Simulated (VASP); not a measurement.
**PbI2: single point with r2SCAN**

The system is PbI2.

```
Pb I
1.0
     4.56573    0.00000    0.00000
    -2.28286    3.95403    0.00000
     0.00000    0.00000    7.04108
Pb I
1 2
Direct
  0.00000 0.00000 0.00000
  0.33333 0.66667 0.26678
  0.66667 0.33333 0.73322
```

```json
{
 "Program": "VASP 6.6.1",
 "Task": "single point",
 "Functional": "r2SCAN",
 "Potentials or basis": "VASP PAW PBE potentials, release 64 (Pb_d, I)",
 "Cutoff": "550 eV",
 "k mesh": "6 × 6 × 2",
 "Occupations": "gaussian, width 0.01 eV",
 "Spin": "no spin polarisation",
 "Dipole correction": "no",
 "Further INCAR settings": "ALGO = Normal; EDIFF = 1e-06; NBANDS = 21"
}
```

| Quantity | Value |
| --- | --- |
| Pressure | 0.7 GPa |
| Largest force | 0.006 eV/Å |
| Band gap on the k mesh | 2.62 eV |

Forces in eV/Å, atoms in the order of the input:
```
Pb   0.000  0.000  0.000
I    0.000  0.000 -0.006
I    0.000  0.000  0.006
```

Levels at points of the mesh, in eV from the valence-band top:
| k point | band 12 | band 13 | band 14 | band 15 | band 16 | band 17 |
| --- | --- | --- | --- | --- | --- | --- |
| (0.00, 0.00, 0.00) | -0.98 | -0.98 | -0.78 | 2.85 | 3.65 | 3.65 |
| (0.50, 0.00, 0.00) | -1.64 | -0.83 | -0.41 | 3.22 | 3.97 | 4.99 |
| (0.00, 0.00, 0.50) | -0.80 | -0.80 | 0.00 | 2.62 | 3.47 | 3.47 |
| (0.50, 0.00, 0.50) | -1.39 | -1.20 | -0.73 | 3.53 | 4.03 | 4.41 |

Run time: 6.5 min on 1 thread of Oxide Virtual Turin-like Processor, on a shared host, peak memory 0.25 GiB.

Caveat: the k points lie up to 0.45 Å⁻¹ apart; the PAW data sets were made with another functional, which shifts forces and pressure a little; spin-orbit coupling is left out, which moves the levels of the heavy elements. r2SCAN opens gaps a little over a GGA but as a rule still falls short of measured ones.
